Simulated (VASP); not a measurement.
Write the native input for VASP 6.6.1 that does the following.

* Task: single point
* Functional: r2SCAN
* Potentials or basis: VASP PAW PBE potentials, release 64 (P, Ir)
* Cutoff: 550 eV
* k mesh: 8 × 8 × 8
* Occupations: gaussian, width 0.1 eV
* Spin: no spin polarisation
* Dipole correction: no
* Further INCAR settings: ALGO = Normal; EDIFF = 1e-06; NBANDS = 18

The system is PIr2.

```
P Ir
1.0
     0.00000    2.76750    2.76750
     2.76750    0.00000    2.76750
     2.76750    2.76750    0.00000
P Ir
1 2
Cartesian
  0.0000 0.0000 0.0000
  1.3838 1.3838 1.3838
  4.1513 4.1513 4.1513
```

One way to write it, as run:

POSCAR

```
PIr2
1.0
    0.0000000000      2.7675000000      2.7675000000
    2.7675000000      0.0000000000      2.7675000000
    2.7675000000      2.7675000000      0.0000000000
P Ir
1 2
Direct
    0.0000000000      0.0000000000      0.0000000000
    0.2500000000      0.2500000000      0.2500000000
    0.7500000000      0.7500000000      0.7500000000
```

INCAR.step1

```
SYSTEM = PIr2
ALGO = Normal
EDIFF = 1E-5
ENCUT = 550
GGA = PE
GGA_COMPAT = .False.
ISMEAR = 0
LASPH = .True.
LCHARG = .False.
LREAL = .False.
LWAVE = .True.
NBANDS = 18
NELM = 120
PREC = Accurate
SIGMA = 0.1
```

INCAR.step2

```
SYSTEM = PIr2
ALGO = Normal
EDIFF = 1E-6
ENCUT = 550
GGA_COMPAT = .False.
ISIF = 2
ISMEAR = 0
ISTART = 1
LASPH = .True.
LCHARG = .False.
LMIXTAU = .True.
LREAL = .False.
LWAVE = .False.
METAGGA = R2SCAN
NBANDS = 18
NELM = 120
PREC = Accurate
SIGMA = 0.1
```

KPOINTS

```
k-points
0
Gamma
  8 8 8
  0 0 0
```

Potentials or basis: VASP PAW PBE potentials, release 64 (P, Ir).

Command:

```bash
$ cat potpaw_PBE.64/P/POTCAR potpaw_PBE.64/Ir/POTCAR > POTCAR
$ cp INCAR.step1 INCAR
$ mpirun -np 1 vasp_std > vasp.out
$ cp INCAR.step2 INCAR
$ mpirun -np 1 vasp_std > vasp.out
```

It gave:

```yaml
Pressure: 3.9 GPa
Band_gap_on_the_k_mesh: zero (an odd number of electrons rules out a gap without spin polarisation)
```

Caveat: the cell stands under pressure; the PAW data sets were made with another functional, which shifts forces and pressure a little; spin-orbit coupling is left out, which moves the levels of the heavy elements.

Run time: 44 s on 1 thread of Intel Xeon 8481C (shared host), peak memory 0.19 GiB.
